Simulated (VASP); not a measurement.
Write the native input for VASP 6.6.1 that does the following.

```
Task                   : relaxation of shape and atoms at fixed volume
Functional             : PBE
Potentials or basis    : VASP PAW PBE potentials, release 64 (Se)
Cutoff                 : 500 eV
k mesh                 : 16 × 16 × 15
Occupations            : fermi-dirac, width 0.1 eV
Spin                   : no spin polarisation
Dipole correction      : no
Further INCAR settings : ALGO = Normal; EDIFF = 1e-07; IBRION = 2; EDIFFG = -0.005; NSW = 50; ISIF = 4
```

The structure of Se lies in POSCAR:

```
Se
1.0
    2.5661727187      0.0000000000      0.0000000000
   -1.2830863593      2.2223707649      0.0000000000
    0.0000000000      0.0000000000      2.1461242791
Se
1
Direct
    0.0000000000      0.0000000000      0.0000000000
```

This isn't the form of Se at room conditions, which is trigonal, of chains.

One way to write it, as run:

INCAR

```
SYSTEM = Se
  PREC = Accurate
  ENCUT = 500
  EDIFF = 1E-7
  ISMEAR = -1
  SIGMA = 0.1
  LREAL = .FALSE.
  LASPH = .TRUE.
  NELM = 120
  ALGO = Normal
  ISIF = 4
  LWAVE = .FALSE.
  LCHARG = .FALSE.
  GGA = PE
  IBRION = 2
  NSW = 50
  EDIFFG = -0.005
  GGA_COMPAT = .FALSE.
  NELMIN = 4
```

KPOINTS

```
regular mesh
0
G
  16 16 15
  0 0 0
```

Potentials or basis: VASP PAW PBE potentials, release 64 (Se).

Run with:

```bash
$ cat potpaw_PBE.64/Se/POTCAR > POTCAR
$ mpirun -np 1 vasp_std > vasp.out
```

It gave:

| Property | Result |
| --- | --- |
| Energy gained by relaxing | 209.9 meV/atom |
| Ionic steps | 19 |
| Pressure after relaxing | 141.5 GPa |
| Band gap on the k mesh | zero (bands 3 and 4 overlap by 13.96 eV) |

It took 2.1 min on 1 thread of Intel Xeon 8481C, with other jobs on the host, peak memory 0.13 GiB.
